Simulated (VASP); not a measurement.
A run of VASP 6.6.1 is set up as follows.

File INCAR:

```
SYSTEM = Zn2HSe2
ALGO = Normal ; EDIFF = 1E-7
ENCUT = 520 ; GGA = PE
ISIF = 2 ; ISMEAR = 0
ISPIN = 2 ; KPAR = 4
LASPH = .True. ; LCHARG = .False.
LORBIT = 11 ; LREAL = .False.
LWAVE = .False. ; MAGMOM = 0 0 0 -1 1 0 0 0 0 0
NBANDS = 52 ; NELM = 150
PREC = Accurate ; SIGMA = 0.05
```

The input KPOINTS:

```
k-points
0
Gamma
  1 1 13
  0 0 0
```

File POSCAR:

```
Zn2HSe2
1.0
   23.8000000000      0.0000000000      0.0000000000
    0.0000000000      9.5000000000      0.0000000000
    0.0000000000      0.0000000000      4.0891729114
Zn Se H
4 4 2
Direct
    0.2999327460      0.4885238450      0.0000000000
    0.4487280242      0.4885238450      0.5000000000
    0.5975233024      0.4885238450      0.0000000000
    0.7463185807      0.4885238450      0.5000000000
    0.2503343199      0.5114761550      0.5000000000
    0.3991295981      0.5114761550      0.0000000000
    0.5479248764      0.5114761550      0.5000000000
    0.6967201546      0.5114761550      0.0000000000
    0.8111686321      0.5035289430      0.5000000000
    0.1888313679      0.4972455137      0.5000000000
```

Potentials or basis: VASP PAW PBE potentials, release 64 (Zn, Se, H).

Command:

```bash
$ cat potpaw_PBE.64/Zn/POTCAR potpaw_PBE.64/Se/POTCAR potpaw_PBE.64/H/POTCAR > POTCAR
$ mpirun -np 4 vasp_std > vasp.out
```

Task: Estimate the net moment.

Result: 0.00 μB per cell.

Task: Predict the largest force.

Result: 0.822 eV/Å.

Task: Predict the band gap on the k mesh.

Result: 0.62 eV (least direct gap 0.83 eV).

Forces on the atoms (eV/Å):
```
Zn   0.451 -0.103  0.000
Zn   0.637 -0.024  0.000
Zn   0.634  0.008  0.000
Zn   0.471  0.122  0.000
Se   0.153  0.312  0.000
Se  -0.734  0.028  0.000
Se  -0.630  0.012  0.000
Se  -0.821 -0.045  0.000
H    0.048 -0.126  0.000
H   -0.209 -0.184  0.000
```

Time and hardware: the PBE single point behind this (10 atoms in its input) took 14 min of wall time on 4 MPI ranks of virtual AMD Turin. The host was shared with other jobs, which can slow a run.
